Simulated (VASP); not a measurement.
Input of a VASP 6.6.1 run:

Contents of INCAR:

```
  ALGO = Fast
  EDIFF = 1E-7
  ENCUT = 520
  GGA = PS
  ISIF = 2
  ISMEAR = 0
  LASPH = T
  LCHARG = F
  LREAL = F
  LWAVE = F
  NBANDS = 9
  NELM = 60
  PREC = Accurate
  SIGMA = 0.1
```

The input KPOINTS:

```
k-points
0
Gamma
  18 18 10
```

POSCAR

```
Mg
1.0
    2.9636994156      0.0000000000      0.0000000000
   -1.4818497078      2.5666389831      0.0000000000
    0.0000000000      0.0000000000      4.7878374087
Mg
2
Direct
    0.3333333333      0.6666666667      0.2500000000
    0.6666666667      0.3333333333      0.7500000000
```

Potentials or basis: VASP PAW PBE potentials, release 64 (Mg).

Run with:

```bash
$ cat potpaw_PBE.64/Mg/POTCAR > POTCAR
$ mpirun -np 1 vasp_std > vasp.out
```

Question: What does it give for the pressure?

Answer: 12.1 GPa.

Question: What does it give for the band gap on the k mesh?

Answer: Zero (bands 2 and 3 overlap by 2.16 eV).

Caveat: the cell stands under pressure; the PAW data sets were made with another functional, which shifts forces and pressure a little.

The PBEsol single point behind this (2 atoms in its input) needed 17 s on one MPI rank of Intel Xeon 8481C. The host was shared with other jobs.
